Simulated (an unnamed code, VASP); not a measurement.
# Si6B: VASP beside the unnamed code

```xyz
14
Lattice="4.8832 2.8193 3.0246 -4.8832 2.8193 3.0246 0.0000 -5.6387 3.0246" Properties=species:S:1:pos:R:3 pbc="T T T"
Si    1.2538    1.4099    1.7140
Si   -1.2538   -1.4099    7.3597
Si   -0.6667    2.0450    5.0113
Si    0.6667   -2.0450    4.0624
Si   -1.8480    0.3809    1.7140
Si    1.8480   -0.3809    7.3597
Si    1.4377    1.5999    4.0624
Si   -1.4377   -1.5999    5.0113
Si    0.5941   -1.7908    1.7140
Si   -0.5941    1.7908    7.3597
Si   -2.1043    0.4451    4.0624
Si    2.1043   -0.4451    5.0113
B     0.0000    0.0000    0.8799
B     0.0000    0.0000    8.1938
```

Alike in both runs: task relaxation of cell and atoms; functional PBE; k mesh 6 × 6 × 6; occupations gaussian, width 0.1 eV; no spin polarisation.

|  | VASP | unnamed code |
| --- | --- | --- |
| version | VASP 6.6.1 | unnamed code |
| potentials or method | VASP PAW PBE potentials, release 64 (Si, B) | scalar-relativistic, plane waves, PAW |
| plane-wave cutoff (eV) | 600 | 420 |
| valence electrons in the cell | 54 | 54 |

The unnamed code gave:

| Item | Value |
| --- | --- |
| gap on the k mesh at the Fermi level, each at its own relaxed structure (eV) | none |
| relaxed volume (Å³/atom) | 17.85 |
| relaxed length of the cell vector where the two differ most in proportion (Å) | 6.399 |

**Question.** Estimate VASP's values.

**Answer.** gap on the k mesh at the Fermi level, each at its own relaxed structure (eV): none; relaxed volume (Å³/atom): 17.84; relaxed length of the cell vector where the two differ most in proportion (Å): 6.398.

A gap of «none» marks a metal or a gap that the smearing closes.

Cost of the runs:

|  | VASP | unnamed code |
| --- | --- | --- |
| wall time | not given | 14 s |
| run on | 1 core | 3 threads |
| processor | Intel Xeon 8259CL | AMD EPYC 9R45 (Zen 5) |
| launch command | `mpirun -np 1 vasp_std > vasp.out` | `dft run input.yaml --threads 3 --pin off --max-ram 7680MiB --backend cpu --events-out ev --progress --plain --runs-dir out` |

Each time is that of a single run on a shared host, so it is rough. The unnamed code's time covers its whole relaxation, of 4 steps. The unnamed code was a development build.
